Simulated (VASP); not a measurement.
# WS2 (P6_3/mmc) in VASP: notebook

The runs below take WS2 through relaxation of shape and atoms at fixed volume, with PBEsol.

Everything below comes from runs of VASP 6.6.1. Logs are shortened: lines on timing, memory, paths and dates and some standing lists are left out, and cuts for length are marked.

### 1 The cell of the first run

The structure is hexagonal, space group P6_3/mmc (No. 194). The conventional cell has a = 3.177 Å, b = 3.177 Å, c = 12.820 Å, α = 90.00°, β = 90.00°, γ = 120.00°. W (site symmetry -6m2) has 6 S at 2.42 Å and 6 W at 3.18 Å within 3.2 Å. Within 3.2 Å of S (site symmetry 3m) lie 3 W at 2.42 Å and 7 S at 3.17 to 3.18 Å.

### 2 Relaxation of shape and atoms at fixed volume, PBEsol (18.68 Å³/atom)

The input, INCAR:

```
PREC = Accurate ; ENCUT = 500
EDIFF = 1E-7 ; ISMEAR = 0
SIGMA = 0.02 ; LREAL = F
LASPH = T ; NELM = 120
ALGO = Normal ; ISIF = 4
LWAVE = F ; LCHARG = F
GGA = PS ; IBRION = 2
NSW = 50 ; EDIFFG = -0.01
GGA_COMPAT = F ; NELMIN = 4
```

The input, KPOINTS:

```
Automatic mesh
0
Gamma
  12 12 4
```

The input, POSCAR:

```
WS2
1.0
    3.1773162371      0.0000000000      0.0000000000
   -1.5886581185      2.7516365772      0.0000000000
    0.0000000000      0.0000000000     12.8195908909
W S
2 4
Direct
    0.3333333333      0.6666666667      0.2500000000
    0.6666666667      0.3333333333      0.7500000000
    0.3333333333      0.6666666667      0.6265042515
    0.6666666667      0.3333333333      0.1265042515
    0.3333333333      0.6666666667      0.8734957485
    0.6666666667      0.3333333333      0.3734957485
```

Potentials or basis: VASP PAW PBE potentials, release 64 (W_sv, S).

Run with:

```sh
$ cat potpaw_PBE.64/W_sv/POTCAR potpaw_PBE.64/S/POTCAR > POTCAR
$ mpirun -np 1 vasp_std > vasp.out
```

OUTCAR:

```text
PREC = Accurate
   ENCUT = 500
   EDIFF = 1E-7
   ISMEAR = 0
   LREAL = F
   LASPH = T
   NELM = 120
   ISIF = 4
   GGA = PS
   IBRION = 2
   NSW = 50
   EDIFFG = -0.01
   NELMIN = 4

 ion  position               nearest neighbor table
   1  0.333  0.667  0.250-   4 2.42   6 2.42   4 2.42   6 2.42   4 2.42   6 2.42
   2  0.667  0.333  0.750-   3 2.42   5 2.42   3 2.42   5 2.42   3 2.42   5 2.42
   3  0.333  0.667  0.627-   2 2.42   2 2.42   2 2.42
   4  0.667  0.333  0.127-   1 2.42   1 2.42   1 2.42
   5  0.333  0.667  0.873-   2 2.42   2 2.42   2 2.42
   6  0.667  0.333  0.373-   1 2.42   1 2.42   1 2.42

  LATTYP: Found a hexagonal cell.
 ALAT       =     3.1773162371
 C/A-ratio  =     4.0347229971

  Lattice vectors:

 A1 = (   3.1773162371,   0.0000000000,   0.0000000000)
 A2 = (  -1.5886581185,   2.7516365772,   0.0000000000)
 A3 = (   0.0000000000,   0.0000000000,  12.8195908909)

Analysis of symmetry for initial positions (statically):
=====================================================================
 Subroutine PRICEL returns:
 Original cell was already a primitive cell.

 Routine SETGRP: Setting up the symmetry group for a
 hexagonal supercell.

 Subroutine GETGRP returns: Found 24 space group operations
 (whereof 12 operations were pure point group operations)
 out of a pool of 24 trial point group operations.

The static configuration has the point symmetry D_3d.
 The point group associated with its full space group is D_6h.

Analysis of symmetry for dynamics (positions and initial velocities):
=====================================================================
 Subroutine PRICEL returns:
 Original cell was already a primitive cell.

 Routine SETGRP: Setting up the symmetry group for a
 hexagonal supercell.

 Subroutine GETGRP returns: Found 24 space group operations
 (whereof 12 operations were pure point group operations)
 out of a pool of 24 trial point group operations.

The dynamic configuration has the point symmetry D_3d.
 The point group associated with its full space group is D_6h.

 Subroutine INISYM returns: Found 24 space group operations
 (whereof 12 operations are pure point group operations),
 and found     1 'primitive' translations

----------------------------------------------------------------------------------------

                                     Primitive cell

  volume of cell :     112.0794
[... 104 lines left out ...]
   ISYM   =      2    0-nonsym 1-usesym 2-fastsym
   POTIM  = 0.5000    time-step for ionic-motion
   TEBEG  =    0.0;   TEEND  =   0.0 temperature during run
   PSTRESS=    0.0 pullay stress
   NELECT =      52.0000    total number of electrons
   NUPDOWN=      -1.0000    fix difference up-down
   EMIN   =  10.00;   EMAX   =-10.00  energy-range for DOS
   EFERMI =   0.00;   METHOD = LEGACY
   ISMEAR =     0;   SIGMA  =   0.02  broadening in eV -4-tet -1-fermi 0-gaus
   EFERMI_NEDOS =   21; number of points for ismear=-14 and -15
   IALGO  =     38    algorithm
   IMIX   =      4    mixing-type and parameters
     AMIX     =   0.40;   BMIX     =  1.00
     AMIX_MAG =   1.60;   BMIX_MAG =  1.00
  volume/ion in A,a.u.               =      18.68       126.06
  Fermi-wavevector in a.u.,A,eV,Ry     =   1.267362  2.394967 21.853769  1.606207
  Thomas-Fermi vector in A             =   2.400514
   LORBIT       =      0    0 simple, 1 ext, 2 COOP (PROOUT), +10 PAW based schemes
   GGA     = PS    functional components
   LHFCALC =     F    Hartree Fock is set to
   AEXX    =    0.0000 exact exchange contribution
   IVDW    =     0    specifies the selected vdW correction
   LEPSILON=     F    determine dielectric tensor
   LRPA    =     F    only Hartree local field effects (RPA)
 conjugate gradient relaxation of ions
 non-spin polarized calculation
 Gauss-broadening in eV      SIGMA  =   0.02
  energy-cutoff  :      500.00
  volume of cell :      112.08
 maximum number of plane-waves:      2872
 NGX is ok and might be reduce to    24
   NGX = 11   NGY = 11   NGZ = 47

--------------------------------------- Ionic step        1  -------------------------------------------

 number of electron      51.9999997 magnetization

 Free energy of the ion-electron system (eV)
  ---------------------------------------------------
  ext. energy  EPLUGINS =         0.00000000
  ---------------------------------------------------
  free energy    TOTEN  =       -50.50921732 eV

  energy without entropy =      -50.50921732  energy(sigma->0) =      -50.50921732

------------------------ aborting loop because EDIFF is reached ----------------------------------------

  FORCE on cell =-STRESS in cart. coord.  units (eV):
  Direction    XX          YY          ZZ          XY          YZ          ZX
  --------------------------------------------------------------------------------------
  -------------------------------------------------------------------------------------
  Total       -3.0585666     -3.0585666     -3.3033743     -0.0000000     -0.0000000      0.0000000
  in kB      -43.7222847    -43.7222847    -47.2218161     -0.0000000     -0.0000000      0.0000000
  external PRESSURE =     -44.8887952 kB  Pullay stress =       0.0000000 kB
[... 307 lines left out ...]
--------------------------------------- Ionic step        9  -------------------------------------------

 number of electron      51.9999991 magnetization

 Free energy of the ion-electron system (eV)
  ---------------------------------------------------
  ext. energy  EPLUGINS =         0.00000000
  ---------------------------------------------------
  free energy    TOTEN  =       -50.54988290 eV

  energy without entropy =      -50.54988290  energy(sigma->0) =      -50.54988290

 E-fermi :   6.7958     XC(G=0): -10.7305

 val. band max:        6.5286248719   @ k =   0.0000   0.0000   0.0000
 cond. band min:       7.7739187843   @ k =   0.1667   0.1667   0.0000
 fundamental gap:      1.2452939125
 Fermi energy:         6.7957548268

 k-point     1 :       0.0000    0.0000    0.0000
  band No.  band energies     occupation
      1     -67.8155      2.00000
      2     -67.8155      2.00000
      3     -32.0888      2.00000
      4     -32.0888      2.00000
      5     -31.9000      2.00000
      6     -31.9000      2.00000
[... 805 lines left out ...]
     30       8.9340      0.00000
     31       9.6828      0.00000

 [... further k-points ...]

------------------------ aborting loop because EDIFF is reached ----------------------------------------

  FORCE on cell =-STRESS in cart. coord.  units (eV):
  Direction    XX          YY          ZZ          XY          YZ          ZX
  --------------------------------------------------------------------------------------
  -------------------------------------------------------------------------------------
  Total       -0.3338546     -0.3338546     -0.2971109     -0.0000000      0.0000000      0.0000000
  in kB       -4.7724590     -4.7724590     -4.2472074     -0.0000000      0.0000000      0.0000000
  external PRESSURE =      -4.5973751 kB  Pullay stress =       0.0000000 kB
[... 21 lines left out ...]
  FREE ENERGIE OF THE ION-ELECTRON SYSTEM (eV)
  ---------------------------------------------------
  free  energy   TOTEN  =       -50.5498829027 eV

  energy  without entropy=      -50.5498829027  energy(sigma->0) =      -50.54988290

 reached required accuracy - stopping structural energy minimisation
```

OSZICAR:

```text
N       E                     dE             d eps       ncg     rms          rms(c)
DAV:   1     0.502727306433E+03    0.50273E+03   -0.28483E+04  3974   0.161E+03
DAV:   2    -0.188527584988E+02   -0.52158E+03   -0.50938E+03  4150   0.435E+02
[... 85 lines left out ...]
       N       E                     dE             d eps       ncg     rms          rms(c)
DAV:   1    -0.505498782328E+02   -0.13713E-04   -0.16443E-03  3688   0.182E-01    0.422E-02
DAV:   2    -0.505498838271E+02   -0.55944E-05   -0.92941E-05  4288   0.434E-02    0.174E-02
DAV:   3    -0.505498830243E+02    0.80279E-06   -0.50972E-06  4205   0.133E-02    0.128E-02
DAV:   4    -0.505498828853E+02    0.13901E-06   -0.18124E-06  4007   0.733E-03    0.438E-03
DAV:   5    -0.505498829027E+02   -0.17330E-07   -0.41914E-07  3330   0.392E-03
   9 F= -.50549883E+02 E0= -.50549883E+02  d E =-.173326E-04
```

Run time: 6.9 min. Hardware: 1 thread of Intel Xeon 6975P-C (Granite Rapids), shared host; peak memory 0.32 GiB.

What came out:

| Quantity | Value |
| --- | --- |
| Free energy | -50.5499 eV |
| Energy gained by relaxing | 6.8 meV/atom |
| Ionic steps | 9 |
| Pressure after relaxing | -0.5 GPa |
| Band gap on the k mesh | 1.25 eV (least direct gap 1.87 eV) |

The path:
```csv
step,energy change (eV),largest force (eV/Å),pressure (GPa),volume (Å³)
1,0.0000,0.4976,-4.49,112.08
2,-0.0233,0.0047,-2.08,112.08
3,-0.0234,0.0245,-2.18,112.08
4,-0.0362,0.0056,-1.29,112.08
5,-0.0406,0.0142,-0.32,112.08
6,-0.0407,0.0134,-0.36,112.08
7,-0.0406,0.0127,-0.39,112.08
8,-0.0406,0.0142,-0.52,112.08
9,-0.0407,0.0004,-0.46,112.08
```

Final structure:
```yaml
crystal:
  lattice:
    - [3.15090, 0.00000, 0.00000]
    - [-1.57545, 2.72876, 0.00000]
    - [0.00000, 0.00000, 13.03543]
  atoms:
    - { symbol: W, position: [0.33333, 0.66667, 0.25000] }
    - { symbol: W, position: [0.66667, 0.33333, 0.75000] }
    - { symbol: S, position: [0.33333, 0.66667, 0.62976] }
    - { symbol: S, position: [0.66667, 0.33333, 0.12976] }
    - { symbol: S, position: [0.33333, 0.66667, 0.87024] }
    - { symbol: S, position: [0.66667, 0.33333, 0.37024] }
```

Caveat: the PAW data sets were made with another functional, which shifts forces and pressure a little; spin-orbit coupling is left out, which moves the levels of the heavy elements; this functional lacks dispersion, which binds layers or chains, so the pressure and a relaxed spacing across them are unreliable. A k mesh can miss the band edges.

### 3 Relaxation of shape and atoms at fixed volume, PBEsol (19.22 Å³/atom)

This run uses another cell than the first one, of 19.22 Å³/atom.

The input, INCAR:

```
PREC     = Accurate       # precision mode
ENCUT    = 500            # plane-wave cutoff, eV
EDIFF    = 1E-7           # SCF threshold, eV
ISMEAR   = 0              # smearing method
SIGMA    = 0.02           # smearing width, eV
LREAL    = F              # projectors in reciprocal space
LASPH    = T              # aspherical terms in the spheres
NELM     = 120            # most SCF steps
ALGO     = Normal         # electronic algorithm
ISIF     = 4              # what is computed and relaxed
LWAVE    = F              # write WAVECAR
LCHARG   = F              # write CHGCAR
GGA      = PS             # functional
IBRION   = 2              # ionic algorithm
NSW      = 50             # ionic steps
EDIFFG   = -0.01          # ionic threshold
GGA_COMPAT= F            
NELMIN   = 4
```

KPOINTS is that of step 2.

The input, POSCAR:

```
WS2
1.0
    3.1796865960      0.0000000000      0.0000000000
   -1.5898432980      2.7536893683      0.0000000000
    0.0000000000      0.0000000000     13.1733144443
W S
2 4
Direct
    0.3333333333      0.6666666667      0.2500000000
    0.6666666667      0.3333333333      0.7500000000
    0.3333333333      0.6666666667      0.6299191747
    0.6666666667      0.3333333333      0.1299191747
    0.3333333333      0.6666666667      0.8700808253
    0.6666666667      0.3333333333      0.3700808253
```

Potentials or basis: VASP PAW PBE potentials, release 64 (W_sv, S).

Run with:

```sh
$ cat potpaw_PBE.64/W_sv/POTCAR potpaw_PBE.64/S/POTCAR > POTCAR
$ mpirun -np 1 vasp_std > vasp.out
```

Wall time 7.1 min (1 thread of Intel Xeon 6975P-C (Granite Rapids), shared host); peak memory 0.32 GiB.

It converged, with:

```
Free energy               : -50.5417 eV
Energy gained by relaxing : 6.7 meV/atom
Ionic steps               : 9
Pressure after relaxing   : -0.6 GPa
Band gap on the k mesh    : 1.38 eV (least direct gap 1.88 eV)
```

Step by step:
| step | energy change (eV) | largest force (eV/Å) | pressure (GPa) | volume (Å³) |
| --- | --- | --- | --- | --- |
| 1 | 0.0000 | 0.4825 | -4.54 | 115.34 |
| 2 | -0.0224 | 0.0107 | -2.27 | 115.34 |
| 3 | -0.0224 | 0.0202 | -2.31 | 115.34 |
| 4 | -0.0354 | 0.0036 | -1.42 | 115.34 |
| 5 | -0.0401 | 0.0161 | -0.39 | 115.34 |
| 6 | -0.0401 | 0.0150 | -0.46 | 115.34 |
| 7 | -0.0401 | 0.0142 | -0.49 | 115.34 |
| 8 | -0.0401 | 0.0156 | -0.63 | 115.34 |
| 9 | -0.0401 | 0.0002 | -0.56 | 115.34 |

Final structure:
```
W S
1.0
     3.15194    0.00000    0.00000
    -1.57597    2.72966    0.00000
     0.00000    0.00000   13.40623
W S
2 4
Direct
  0.33333 0.66667 0.25000
  0.66667 0.33333 0.75000
  0.33333 0.66667 0.63311
  0.66667 0.33333 0.13311
  0.33333 0.66667 0.86689
  0.66667 0.33333 0.36689
```

Levels at points of the mesh, in eV from the valence-band top:
```tsv
k point	band 23	band 24	band 25	band 26	band 27	band 28	band 29	band 30
(0.00, 0.00, 0.00)	-1.91	-1.82	-0.85	0.00	2.63	2.63	2.63	2.63
(0.50, 0.00, 0.00)	-1.58	-1.51	-1.35	-1.29	2.63	2.64	2.96	3.14
(0.00, 0.00, 0.50)	-1.92	-1.92	-0.30	-0.30	2.63	2.63	2.63	2.63
(0.50, 0.00, 0.50)	-1.54	-1.54	-1.31	-1.31	2.64	2.64	3.06	3.06
```

Caveat: the PAW data sets were made with another functional, which shifts forces and pressure a little; spin-orbit coupling is left out, which moves the levels of the heavy elements; this functional lacks dispersion, which binds layers or chains, so the pressure and a relaxed spacing across them are unreliable. A k mesh can miss the band edges.
